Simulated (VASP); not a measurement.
Input of a VASP 6.6.1 run:

INCAR

```
  AGGAC = 1.0
  AGGAX = 1.0
  ALDAC = 0.0
  ALDAX = 1.0
  ALGO = Normal
  EDIFF = 1E-6
  ENCUT = 520
  GGA = B5
  ISIF = 2
  ISMEAR = -1
  LASPH = T
  LCHARG = T
  LELF = T
  LREAL = F
  LVHAR = T
  LWAVE = F
  NBANDS = 16
  NELM = 80
  PREC = Accurate
  SIGMA = 0.1
```

KPOINTS

```
k-points
0
Gamma
  18 18 18
```

The input POSCAR:

```
Co
1.0
    0.0000000000      2.5014464468      2.5014464468
    2.5014464468      0.0000000000      2.5014464468
    2.5014464468      2.5014464468      0.0000000000
Co
2
Direct
    0.1250000000      0.1250000000      0.1250000000
    0.8750000000      0.8750000000      0.8750000000
```

Potentials or basis: VASP PAW PBE potentials, release 64 (Co).

The run is started by

```sh
$ cat potpaw_PBE.64/Co/POTCAR > POTCAR
$ mpirun -np 1 vasp_std > vasp.out
```

Question: Predict the band gap on the k mesh.

Answer: Zero (band 9 reaches 6.65 eV, above the bottom of band 10 at 5.93 eV).

Question: Estimate the pressure.

Answer: -0.4 GPa.

Caveat: the PAW data sets were made with another functional, which shifts forces and pressure a little; the run has no spin polarisation. Spin polarisation is off, so any magnetic state and its effect on volume and gap are missing.

Time and hardware: the BLYP single point behind this (2 atoms in its input) took 68 s (wall time) on one MPI rank of Intel Xeon 6975P-C. The host was shared with other jobs.
